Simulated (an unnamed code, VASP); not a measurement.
## Two plane-wave programs on CaF2

File INCAR:

```
  ALGO = Normal
  DIPOL = 0.5 0.5 0.500
  EDIFF = 1E-6
  ENCUT = 520
  GGA = PE
  GGA_COMPAT = False
  IDIPOL = 3
  ISIF = 2
  ISMEAR = 0
  LASPH = True
  LCHARG = False
  LDIPOL = True
  LREAL = False
  LWAVE = False
  NBANDS = 60
  NELM = 120
  NELMDL = -8
  PREC = Accurate
  SIGMA = 0.05
```

KPOINTS

```
k-points
0
Gamma
  9 9 1
```

POSCAR

```
CaF2
1.0
    3.8964671372      0.0000000000      0.0000000000
   -1.9482335686      3.3744395258      0.0000000000
    0.0000000000      0.0000000000     33.1350823333
F Ca
8 4
Direct
    0.0000000000      0.0000000000      0.3319744279
    0.3333333333      0.6666666667      0.3799817342
    0.6666666667      0.3333333333      0.4279890405
    0.0000000000      0.0000000000      0.4759963468
    0.3333333333      0.6666666667      0.5240036532
    0.6666666667      0.3333333333      0.5720109595
    0.0000000000      0.0000000000      0.6200182658
    0.3333333333      0.6666666667      0.6680255721
    0.6666666667      0.3333333333      0.3559780810
    0.3333333333      0.6666666667      0.4519926937
    0.0000000000      0.0000000000      0.5480073063
    0.6666666667      0.3333333333      0.6440219190
```

Input for the unnamed code:

```yaml
crystal:
  lattice:
    - [3.8964671372, 0.0, 0.0]
    - [-1.9482335686, 3.3744395258, 0.0]
    - [0.0, 0.0, 33.1350823333]
  atoms:
    - { symbol: F, position: [0.0, 0.0, 0.3319744279] }
    - { symbol: Ca, position: [0.6666666667, 0.3333333333, 0.355978081] }
    - { symbol: F, position: [0.3333333333, 0.6666666667, 0.3799817342] }
    - { symbol: F, position: [0.6666666667, 0.3333333333, 0.4279890405] }
    - { symbol: Ca, position: [0.3333333333, 0.6666666667, 0.4519926937] }
    - { symbol: F, position: [0.0, 0.0, 0.4759963468] }
    - { symbol: F, position: [0.3333333333, 0.6666666667, 0.5240036532] }
    - { symbol: Ca, position: [0.0, 0.0, 0.5480073063] }
    - { symbol: F, position: [0.6666666667, 0.3333333333, 0.5720109595] }
    - { symbol: F, position: [0.0, 0.0, 0.6200182658] }
    - { symbol: Ca, position: [0.6666666667, 0.3333333333, 0.644021919] }
    - { symbol: F, position: [0.3333333333, 0.6666666667, 0.6680255721] }
basis:
  ecutwfc: 420
kpoints:
  mp_grid: { grid: [9, 9, 1] }
hamiltonian:
  xc: pbe
scf:
  occupations: { method: gaussian, width: 0.05 }
output:
  forces: true
  stress: true
  eigenvalues: true
  write_density: true
  write_potential: true
  elf: true
  volumetric_format: npy
efield:
  axis: 3
  dipole_correction: true
  ramp_width: 0.04
```

Alike in both runs: task single point; functional PBE; k mesh 9 × 9 × 1; occupations gaussian, width 0.05 eV; no spin polarisation.

|  | VASP | unnamed code |
| --- | --- | --- |
| version | VASP 6.6.1 | unnamed code |
| potentials or method | VASP PAW PBE potentials, release 64 (F, Ca_sv) | scalar-relativistic, plane waves, PAW |
| plane-wave cutoff (eV) | 520 | 420 |
| valence electrons in the cell | 96 | 96 |

|  | VASP | unnamed code | unnamed code less VASP |
| --- | --- | --- | --- |
| gap on the k mesh at the Fermi level (eV) | 6.61 | 6.62 | +0.010 |
| least direct gap on the mesh (eV) | 6.82 | 6.83 | +0.010 |
| rms of the force components (eV/Å) | 0.033 | 0.035 | +0.0014 |

The unnamed code's warnings: xc potential rough in thin density.

Run times:

- unnamed code: 26 s of wall time on 1 thread of a virtual AMD Turin (Zen 5), started by `dft run input.yaml --threads 1 --pin off --max-ram 2560MiB --backend cpu --events-out ev --progress --plain --runs-dir out`.

Each run was timed once on a host shared with other jobs, which can slow it. A time includes anything else that the run computed. The unnamed code was a development build.
